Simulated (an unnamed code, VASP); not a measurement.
OsC3: VASP beside the unnamed code

```xyz
4
Lattice="3.5220 0.0000 0.0000 -1.7610 3.0501 0.0000 0.0000 0.0000 2.9938" Properties=species:S:1:pos:R:3 pbc="T T T"
Os    0.0000    0.0000    0.0000
C     1.7610    0.0000    1.4969
C    -0.8805    1.5251    1.4969
C     0.8805    1.5251    1.4969
```

Alike in both runs: functional PBE; k mesh 18 × 18 × 16; occupations gaussian, width 0.1 eV; no spin polarisation.

The unnamed code relaxed the structure, and its values are those at the end. VASP's run is a single point on that final structure, the one shown.

|  | VASP | unnamed code |
| --- | --- | --- |
| version | VASP 6.6.1 | unnamed code |
| potentials or method | VASP PAW PBE potentials, release 64 (Os, C) | scalar-relativistic, plane waves, PAW |
| plane-wave cutoff (eV) | 520 | 420 |
| valence electrons in the cell | 20 | 28 |

```csv
,VASP,unnamed code,unnamed code less VASP
gap on the k mesh at the Fermi level (eV),none,none,-
pressure (GPa),1.9,0.0,-1.88
```

A gap of «none» marks a metal or a gap that the smearing closes. VASP's potentials hold 20 valence electrons a cell and the unnamed code's 28, so a difference there can come from the potentials and not from the codes.

Spin-orbit coupling is off throughout.

Run times:

|  | VASP | unnamed code |
| --- | --- | --- |
| wall time | not given | 16 s |
| run on | 1 core | 1 thread |
| processor | Intel Xeon Platinum 8375C (Ice Lake) | Intel Xeon 6975P-C (Granite Rapids) |
| launch command | `mpirun -np 1 vasp_std > vasp.out` | `dft run input.yaml --threads 1 --pin off --max-ram 2560MiB --backend cpu --events-out ev --progress --plain --runs-dir out` |

Each run was timed once on a shared host, so it is rough. The unnamed code's time covers its whole relaxation, of 3 steps. The unnamed code was a development build.
